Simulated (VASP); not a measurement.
BaTe, 2 atoms in the cell. It takes space group Pm-3m (No. 221, cubic). The conventional cell has a = 4.245 Å, b = 4.245 Å, c = 4.245 Å, α = 90.00°, β = 90.00°, γ = 90.00°. Within 4.8 Å of Ba (site symmetry m-3m) lie 8 Te at 3.68 Å and 6 Ba at 4.24 Å. Within 4.8 Å of Te (site symmetry m-3m) lie 8 Ba at 3.68 Å and 6 Te at 4.24 Å. 

- Program: VASP 6.6.1
- Task: single point
- Functional: r2SCAN
- Potentials or basis: VASP PAW PBE potentials, release 64 (Ba_sv, Te)
- Cutoff: 550 eV
- k mesh: 6 × 6 × 6
- Occupations: gaussian, width 0.01 eV
- Spin: no spin polarisation
- Dipole correction: no
- Further INCAR settings: ALGO = Normal; EDIFF = 1e-06; NBANDS = 15

Potentials or basis: VASP PAW PBE potentials, release 64 (Ba_sv, Te).

Run with:

```sh
$ cat potpaw_PBE.64/Ba_sv/POTCAR potpaw_PBE.64/Te/POTCAR > POTCAR
$ cp INCAR.step1 INCAR
$ mpirun -np 1 vasp_std > vasp.out
$ cp INCAR.step2 INCAR
$ mpirun -np 1 vasp_std > vasp.out
```

Hardware: 1 thread of Intel(R) Xeon(R) Platinum 8259CL CPU @ 2.50GHz (Skylake/Cascade Lake), with other jobs on the host.

How long does it take, and how much memory?

It took 67 s on 1 thread of Intel(R) Xeon(R) Platinum 8259CL CPU @ 2.50GHz (Skylake/Cascade Lake), on a shared host, peak memory 0.19 GiB. Counts: k points 20.
